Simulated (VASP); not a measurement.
Write the native input for VASP 6.6.1 that does the following.

* Task: single point
* Functional: PBE
* Potentials or basis: VASP PAW PBE potentials, release 64 (Co, O)
* Cutoff: 520 eV
* k mesh: 12 × 12 × 8
* Occupations: gaussian, width 0.01 eV
* Spin: collinear spin, antiferromagnetic start
* Starting moments: [-2.32, 2.32, 0.17, -0.17] μB
* Dipole correction: no
* Further INCAR settings: ALGO = Normal; EDIFF = 1e-06; NBANDS = 27

The structure of CoO lies in POSCAR:

```
CoO
1.0
    3.2043134851      0.0000000000      0.0000000000
   -1.6021567425      2.7750168798      0.0000000000
    0.0000000000      0.0000000000      5.1298469804
Co O
2 2
Direct
   -0.0000000013      0.0000000013      0.0033163520
    0.3333333334      0.6666666666      0.5033173564
    0.0000000005     -0.0000000005      0.3716840583
    0.3333333341      0.6666666659      0.8716832332
```

This cell differs from its parent crystal: uniaxial strain along c: -3.0 %, then relaxed in part.

One way to write it, as run:

INCAR

```
SYSTEM = CoO
ALGO     = Normal         ! electronic algorithm
EDIFF    = 1E-6           ! SCF threshold, eV
ENCUT    = 520            ! plane-wave cutoff, eV
GGA      = PE             ! functional
ISIF     = 2              ! what is computed and relaxed
ISMEAR   = 0              ! smearing method
ISPIN    = 2              ! spin polarisation
LASPH    = .TRUE.         ! aspherical terms in the spheres
LCHARG   = .FALSE.        ! write CHGCAR
LMAXMIX  = 4              ! l up to which the mixer works
LORBIT   = 11             ! projections on sites
LREAL    = .FALSE.        ! projectors in reciprocal space
LWAVE    = .FALSE.        ! write WAVECAR
MAGMOM   = -2.32 2.32 0.17 -0.17 ! initial moments
NBANDS   = 27             ! bands
NELM     = 150            ! most SCF steps
PREC     = Accurate       ! precision mode
SIGMA    = 0.01           ! smearing width, eV
```

KPOINTS

```
k-points
0
G
  12 12 8
  0 0 0
```

Potentials or basis: VASP PAW PBE potentials, release 64 (Co, O).

The run is started by

```bash
$ cat potpaw_PBE.64/Co/POTCAR potpaw_PBE.64/O/POTCAR > POTCAR
$ mpirun -np 1 vasp_std > vasp.out
```

Results of the run:

```
Pressure                                              : 1.9 GPa
Largest force                                         : 0.003 eV/Å
Band gap on the k mesh                                : 0.08 eV (least direct gap 0.20 eV)
Net moment                                            : 0.00 μB per cell
Site moments                                          : Co -2.28, +2.28; O +0.14, -0.14 μB
Valence electrons inside the program's atomic spheres : Co 8.02; O 5.00
```

Caveat: the cell differs from its parent crystal (uniaxial strain along c: -3.0 %, then relaxed in part); the stress differs along the axes, from -0 to 6 GPa.

Wall time 79 s on 1 thread of Intel(R) Xeon(R) 6975P-C (Granite Rapids), on a shared host, peak memory 0.29 GiB.
